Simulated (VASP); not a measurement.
# C (Pm-3n) in VASP: a series of runs

C is run at these levels: LDA; tasks: single point, relaxation of cell and atoms.

All numbers are computed with VASP 6.6.1; they aren't measurements. Logs are shortened: lines on timing, memory, paths and dates and some standing lists are left out, and cuts for length are marked.

### Step 1. The cell of the first run

The structure is cubic, space group Pm-3n (No. 223). The conventional cell has a = 3.792 Å, b = 3.792 Å, c = 3.792 Å, α = 90.00°, β = 90.00°, γ = 90.00°. Within 2.8 Å of C (site symmetry m-3) lie 12 C at 2.12 Å. C (site symmetry -4m2) has 14 C at 1.90 to 2.32 Å within 2.5 Å.

### Step 2. Single point, LDA

The input, INCAR:

```
SYSTEM = C
PREC     = Accurate       ! precision mode
ENCUT    = 600            ! plane-wave cutoff, eV
EDIFF    = 1E-6           ! SCF threshold, eV
ISMEAR   = -1             ! smearing method
SIGMA    = 0.1            ! smearing width, eV
LREAL    = .False.        ! projectors in reciprocal space
LASPH    = .True.         ! aspherical terms in the spheres
NELM     = 120            ! most SCF steps
ALGO     = Normal         ! electronic algorithm
ISIF     = 2              ! what is computed and relaxed
LWAVE    = .False.        ! write WAVECAR
LCHARG   = .True.         ! write CHGCAR
LELF     = .True.         ! ELF
LVHAR    = .True.       
NBANDS   = 26             ! bands
GGA_COMPAT= .False.
```

The input, KPOINTS:

```
regular mesh
0
Gamma
  7 7 7
  0 0 0
```

The input, POSCAR:

```
C
1.0
    3.7923553075      0.0000000000      0.0000000000
    0.0000000000      3.7923553075      0.0000000000
    0.0000000000      0.0000000000      3.7923553075
C
8
Direct
    0.0000000000      1.0000000000      1.0000000000
    0.5000000000      0.5000000000      0.5000000000
    0.2500000000      0.0000000000      0.5000000000
    0.7500000000      0.0000000000      0.5000000000
    0.5000000000      0.2500000000      1.0000000000
    0.5000000000      0.7500000000      0.0000000000
    1.0000000000      0.5000000000      0.2500000000
    1.0000000000      0.5000000000      0.7500000000
```

Potentials or basis: VASP PAW LDA potentials, release 64 (C).

Command:

```sh
$ cat potpaw_LDA.64/C/POTCAR > POTCAR
$ mpirun -np 1 vasp_std > vasp.out
```

OUTCAR:

```text
SYSTEM = C
   PREC = Accurate
   ENCUT = 600
   EDIFF = 1E-6
   ISMEAR = -1
   LREAL = .False.
   LASPH = .True.
   NELM = 120
   ISIF = 2

 ion  position               nearest neighbor table
   1  0.000  0.000  0.000-
   2  0.500  0.500  0.500-
   3  0.250  0.000  0.500-   4 1.90   4 1.90
   4  0.750  0.000  0.500-   3 1.90   3 1.90
   5  0.500  0.250  0.000-   6 1.90   6 1.90
   6  0.500  0.750  0.000-   5 1.90   5 1.90
   7  0.000  0.500  0.250-   8 1.90   8 1.90
   8  0.000  0.500  0.750-   7 1.90   7 1.90

  LATTYP: Found a simple cubic cell.
 ALAT       =     3.7923553075

  Lattice vectors:

 A1 = (   3.7923553075,   0.0000000000,   0.0000000000)
 A2 = (   0.0000000000,   3.7923553075,   0.0000000000)
 A3 = (   0.0000000000,   0.0000000000,   3.7923553075)

Analysis of symmetry for initial positions (statically):
=====================================================================
 Subroutine PRICEL returns:
 Original cell was already a primitive cell.

 Routine SETGRP: Setting up the symmetry group for a
 simple cubic supercell.

 Subroutine GETGRP returns: Found 48 space group operations
 (whereof 24 operations were pure point group operations)
 out of a pool of 48 trial point group operations.

The static configuration has the point symmetry T_h .
 The point group associated with its full space group is O_h .

Analysis of symmetry for dynamics (positions and initial velocities):
=====================================================================
 Subroutine PRICEL returns:
 Original cell was already a primitive cell.

 Routine SETGRP: Setting up the symmetry group for a
 simple cubic supercell.

 Subroutine GETGRP returns: Found 48 space group operations
 (whereof 24 operations were pure point group operations)
 out of a pool of 48 trial point group operations.

The dynamic configuration has the point symmetry T_h .
 The point group associated with its full space group is O_h .

 Subroutine INISYM returns: Found 48 space group operations
 (whereof 24 operations are pure point group operations),
 and found     1 'primitive' translations

----------------------------------------------------------------------------------------

                                     Primitive cell

  volume of cell :      54.5415

  direct lattice vectors                    reciprocal lattice vectors
     3.792355307  0.000000000  0.000000000     0.263688373  0.000000000  0.000000000
     0.000000000  3.792355307  0.000000000     0.000000000  0.263688373  0.000000000
     0.000000000  0.000000000  3.792355307     0.000000000  0.000000000  0.263688373

  length of vectors
     3.792355307  3.792355307  3.792355307     0.263688373  0.263688373  0.263688373

  position of ions in fractional coordinates (direct lattice)
     0.000000000  0.000000000  0.000000000
     0.500000000  0.500000000  0.500000000
     0.250000000  0.000000000  0.500000000
     0.750000000  0.000000000  0.500000000
     0.500000000  0.250000000  0.000000000
     0.500000000  0.750000000  0.000000000
     0.000000000  0.500000000  0.250000000
     0.000000000  0.500000000  0.750000000

  ion indices of the primitive-cell ions
   primitive index   ion index
                 1           1
                 2           2
                 3           3
                 4           4
                 5           5
                 6           6
                 7           7
                 8           8

----------------------------------------------------------------------------------------

 KPOINTS: regular mesh

Automatic generation of k-mesh.
 Grid dimensions read from file:
 generate k-points for:    7    7    7

 Generating k-lattice:

  Cartesian coordinates                     Fractional coordinates (reciprocal lattice)
     0.037669768  0.000000000  0.000000000     0.142857143  0.000000000  0.000000000
     0.000000000  0.037669768  0.000000000     0.000000000  0.142857143  0.000000000
     0.000000000  0.000000000  0.037669768     0.000000000  0.000000000  0.142857143

  Length of vectors
     0.037669768  0.037669768  0.037669768

  Shift w.r.t. Gamma in fractional coordinates (k-lattice)
     0.000000000  0.000000000  0.000000000

 Subroutine IBZKPT returns following result:
 ===========================================

 Found     20 irreducible k-points:

 Following reciprocal coordinates:
            Coordinates               Weight
  0.000000  0.000000  0.000000      1.000000
  0.142857  0.000000  0.000000      6.000000
  0.285714  0.000000  0.000000      6.000000
  0.428571  0.000000  0.000000      6.000000
  0.142857  0.142857  0.000000     12.000000
  0.285714  0.142857  0.000000     24.000000
[... 12 lines left out ...]
  0.428571  0.428571  0.285714     24.000000
  0.428571  0.428571  0.428571      8.000000
   k-points           NKPTS =     20   k-points in BZ     NKDIM =     20   number of bands    NBANDS=     26
   number of dos      NEDOS =    301   number of ions     NIONS =      8
   total plane-waves  NPLWV =  27000
   dimension x,y,z NGX =    30 NGY =   30 NGZ =   30
   dimension x,y,z NGXF=    60 NGYF=   60 NGZF=   60
   ions per type =               8
   NGX,Y,Z   is equivalent  to a cutoff of  13.15, 13.15, 13.15 a.u.
   NGXF,Y,Z  is equivalent  to a cutoff of  26.30, 26.30, 26.30 a.u.
 SYSTEM =  C
   PREC   = accura    normal or accurate (medium, high low for compatibility)
   ISTART =      0    job   : 0-new  1-cont  2-samecut
   ICHARG =      2    charge: 1-file 2-atom 10-const
   ISPIN  =      1    spin polarized calculation?
   LNONCOLLINEAR =      F non collinear calculations
   LSORBIT =      F    spin-orbit coupling
   LASPH  =      T    aspherical Exc in radial PAW
   ENCUT  =  600.0 eV  44.10 Ry    6.64 a.u.   7.57  7.57  7.57*2*pi/ulx,y,z
   NELM   =    120;   NELMIN=  2; NELMDL= -5     # of ELM steps
   EDIFF  = 0.1E-05   stopping-criterion for ELM
   LREAL  =      F    real-space projection
   EDIFFG = 0.1E-04   stopping-criterion for IOM
   NSW    =      0    number of steps for IOM
   IBRION =     -1    ionic relax: 0-MD 1-quasi-New 2-CG
   NFREE  =      0    steps in history (QN), initial steepest desc. (CG)
   ISIF   =      2    stress and relaxation
   ISYM   =      2    0-nonsym 1-usesym 2-fastsym
   POTIM  = 0.5000    time-step for ionic-motion
   TEBEG  =    0.0;   TEEND  =   0.0 temperature during run
   PSTRESS=    0.0 pullay stress
   NELECT =      32.0000    total number of electrons
   NUPDOWN=      -1.0000    fix difference up-down
   EMIN   =  10.00;   EMAX   =-10.00  energy-range for DOS
   EFERMI =   0.00;   METHOD = LEGACY
   ISMEAR =    -1;   SIGMA  =   0.10  broadening in eV -4-tet -1-fermi 0-gaus
   EFERMI_NEDOS =   21; number of points for ismear=-14 and -15
   IALGO  =     38    algorithm
   IMIX   =      4    mixing-type and parameters
     AMIX     =   0.40;   BMIX     =  1.00
     AMIX_MAG =   1.60;   BMIX_MAG =  1.00
  volume/ion in A,a.u.               =       6.82        46.01
  Fermi-wavevector in a.u.,A,eV,Ry     =   1.370511  2.589890 25.555822  1.878300
  Thomas-Fermi vector in A             =   2.496291
   LORBIT       =      0    0 simple, 1 ext, 2 COOP (PROOUT), +10 PAW based schemes
   GGA     = CA    functional components
   LHFCALC =     F    Hartree Fock is set to
   AEXX    =    0.0000 exact exchange contribution
   IVDW    =     0    specifies the selected vdW correction
   LEPSILON=     F    determine dielectric tensor
   LRPA    =     F    only Hartree local field effects (RPA)
 non-spin polarized calculation
  energy-cutoff  :      600.00
  volume of cell :       54.54
 maximum number of plane-waves:      1841
   NGX = 15   NGY = 15   NGZ = 15

 number of electron      32.0000000 magnetization

 Free energy of the ion-electron system (eV)
  ---------------------------------------------------
  ext. energy  EPLUGINS =         0.00000000
  ---------------------------------------------------
  free energy    TOTEN  =       -44.38188049 eV

  energy without entropy =      -44.29529990  energy(sigma->0) =      -44.33859019

 E-fermi :   8.6173     XC(G=0): -13.1248

 val. band max:        8.5869932047   @ k =   0.4286   0.2857   0.2857
 cond. band min:       8.6182038561   @ k =   0.2857   0.2857   0.1429
 fundamental gap:      0.0312106514
 Fermi energy:         8.6172523865

 k-point     1 :       0.0000    0.0000    0.0000
  band No.  band energies     occupation
      1     -11.0203      2.00000
      2      -3.0218      2.00000
      3      -3.0218      2.00000
      4      -2.9996      2.00000
      5      -1.8726      2.00000
      6      -1.8726      2.00000
[... 18 lines left out ...]
     25      13.0022      0.00000
     26      13.0022      0.00000

 k-point     2 :       0.1429    0.0000    0.0000
  band No.  band energies     occupation
      1     -10.8427      2.00000
      2      -4.7437      2.00000
      3      -2.8659      2.00000
      4      -2.8489      2.00000
      5      -1.6957      2.00000
      6      -1.6957      2.00000
[... 18 lines left out ...]
     25      13.7325      0.00000
     26      13.7656      0.00000

 k-point     3 :       0.2857    0.0000    0.0000
  band No.  band energies     occupation
      1     -10.3104      2.00000
      2      -6.6250      2.00000
      3      -2.4006      2.00000
      4      -2.3769      2.00000
      5      -1.1679      2.00000
      6      -1.1679      2.00000
[... 456 lines left out ...]
 k-point    19 :       0.4286    0.4286    0.2857
  band No.  band energies     occupation
      1      -7.1503      2.00000
      2      -5.9568      2.00000
      3      -5.9212      2.00000
      4      -4.7418      2.00000
      5      -3.5620      2.00000
      6      -2.4719      2.00000
[... 18 lines left out ...]
     25      11.9830      0.00000
     26      12.3091      0.00000

 k-point    20 :       0.4286    0.4286    0.4286
  band No.  band energies     occupation
      1      -6.2849      2.00000
      2      -5.1091      2.00000
      3      -5.1091      2.00000
      4      -5.0308      2.00000
      5      -3.9380      2.00000
      6      -3.9380      2.00000
[... 18 lines left out ...]
     25      11.5070      0.00000
     26      11.9063      0.00000

------------------------ aborting loop because EDIFF is reached ----------------------------------------

  FORCE on cell =-STRESS in cart. coord.  units (eV):
  Direction    XX          YY          ZZ          XY          YZ          ZX
  --------------------------------------------------------------------------------------
  -------------------------------------------------------------------------------------
  Total        0.1268459      0.1268459      0.1268459     -0.0000000     -0.0000000     -0.0000000
  in kB        3.7261463      3.7261463      3.7261463     -0.0000000     -0.0000000     -0.0000000
  external PRESSURE =       3.7261463 kB  Pullay stress =       0.0000000 kB

 VOLUME and BASIS-vectors are now :
 -----------------------------------------------------------------------------
  energy-cutoff  :      600.00
  volume of cell :       54.54
      direct lattice vectors                 reciprocal lattice vectors
     3.792355307  0.000000000  0.000000000     0.263688373  0.000000000  0.000000000
     0.000000000  3.792355307  0.000000000     0.000000000  0.263688373  0.000000000
     0.000000000  0.000000000  3.792355307     0.000000000  0.000000000  0.263688373

 POSITION                                       TOTAL-FORCE (eV/Angst)
 -----------------------------------------------------------------------------------
      0.00000      0.00000      0.00000         0.000000     -0.000000      0.000000
      1.89618      1.89618      1.89618         0.000000     -0.000000      0.000000
      0.94809      0.00000      1.89618        -0.000000     -0.000000      0.000000
      2.84427      0.00000      1.89618         0.000000      0.000000     -0.000000
      1.89618      0.94809      0.00000         0.000000     -0.000000      0.000000
      1.89618      2.84427      0.00000        -0.000000      0.000000     -0.000000
      0.00000      1.89618      0.94809         0.000000      0.000000      0.000000
      0.00000      1.89618      2.84427         0.000000     -0.000000     -0.000000
 -----------------------------------------------------------------------------------
    total drift:                                0.000000      0.000000      0.000000

  FREE ENERGIE OF THE ION-ELECTRON SYSTEM (eV)
  ---------------------------------------------------
  free  energy   TOTEN  =       -44.3818804870 eV

  energy  without entropy=      -44.2952998962  energy(sigma->0) =      -44.33859019
```

It used 24 s of CPU time on 1 thread of Intel Xeon 8481C, on a shared host.

Results:

| Property | Result |
| --- | --- |
| Free energy | -44.3819 eV |
| Pressure | 0.4 GPa |
| Band gap on the k mesh | zero (bands 16 and 17 overlap by 2.38 eV) |

Levels at points of the mesh, in eV from the Fermi level:
```
           k point  band 12  band 13  band 14  band 15  band 16  band 17  band 18  band 19  band 20  band 21
(0.00, 0.00, 0.00)    -3.61    -3.61    -2.76    -2.76    -2.76    -1.27    -1.27    -1.27    -0.44     2.90
```

(Part 1 of 2 ends here.)

The gap in the log of VASP goes by the Fermi energy; the results here count the filled bands.